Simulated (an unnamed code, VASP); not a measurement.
One calculation of Sn, two programs

Contents of INCAR:

```
PREC = Accurate
ENCUT = 520
EDIFF = 1E-8
ISMEAR = -1
SIGMA = 0.05
LREAL = False
LASPH = True
NELM = 60
ALGO = Normal
ISIF = 2
LWAVE = False
LCHARG = False
GGA = PE
LEFG = True
NBANDS = 21
KPAR = 4
```

The input KPOINTS:

```
Automatic mesh
0
Gamma
  15 15 15
```

File POSCAR:

```
Sn
1.0
   -2.8482525000      2.8959720000      1.5906500000
    2.8959720000     -2.8482525000      1.5906500000
    2.9357280000      2.9357280000     -1.5031745000
Sn
2
Direct
    0.0000000000      0.0000000000      0.0000000000
    0.7500000000      0.2500000000      0.5000000000
```

Input for the unnamed code:

```yaml
crystal:
  lattice:
    - [-2.8482525, 2.895972, 1.59065]
    - [2.895972, -2.8482525, 1.59065]
    - [2.935728, 2.935728, -1.5031745]
  atoms:
    - { symbol: Sn, position: [0.0, 0.0, 0.0] }
    - { symbol: Sn, position: [0.75, 0.25, 0.5] }
kpoints:
  mp_grid: { grid: [15, 15, 15] }
scf:
  occupations: { method: fermi_dirac, width: 0.05 }
hamiltonian:
  xc: pbe
  pseudopotentials: { kind: all_electron, datasets: crystal }
output:
  forces: true
  stress: true
  eigenvalues: true
  efg: { contact_densities: true }
```

Change from the starting cell: equal xy, yz and zx shear strains of +3 %, crystal datasets.

Alike in both runs: task electric field gradients; functional PBE; k mesh 15 × 15 × 15; occupations fermi-dirac, width 0.05 eV; no spin polarisation.

|  | VASP | unnamed code |
| --- | --- | --- |
| version | VASP 6.6.1 | unnamed code |
| potentials or method | VASP PAW PBE potentials, release 64 (Sn_d), cutoff 520 eV | all-electron PAW with datasets made for the crystal, scalar-relativistic |

The unnamed code gave:

| Item | Value |
| --- | --- |
| pressure (GPa) | 2.7 |
| traceless stress, the component that is largest in VASP (GPa) | -0.79 |
| rms of the force components (eV/Å) | 0.054 |
| size of Vzz on the site where it differs most (V/Å²) | 46.5 |

Question: Estimate VASP's values.

Answer: Pressure (GPa): 2.7; traceless stress, the component that is largest in VASP (GPa): -0.79; rms of the force components (eV/Å): 0.054; size of Vzz on the site where it differs most (V/Å²): 44.8.

Atom by atom the forces differ by 0.000 eV/Å (rms over components). The unnamed code ran all-electron here, and VASP with PAW potentials.

How long it took:

|  | unnamed code | VASP |
| --- | --- | --- |
| wall time | 130 s | not given |
| run on | 1 thread | 4 cores (one MPI rank each) |
| processor | Arm Neoverse V1 | virtual AMD Turin |
| launch command | `dft run input.yaml --threads 1 --pin off --max-ram 3072MiB --backend cpu --events-out ev --progress --plain --runs-dir out` | `mpirun -np 4 vasp_std > vasp.out` |

Each run was timed once on a host shared with other jobs, which can slow it. A time includes anything else that the run computed. The unnamed code was a development build. These times show the scale of the cost.
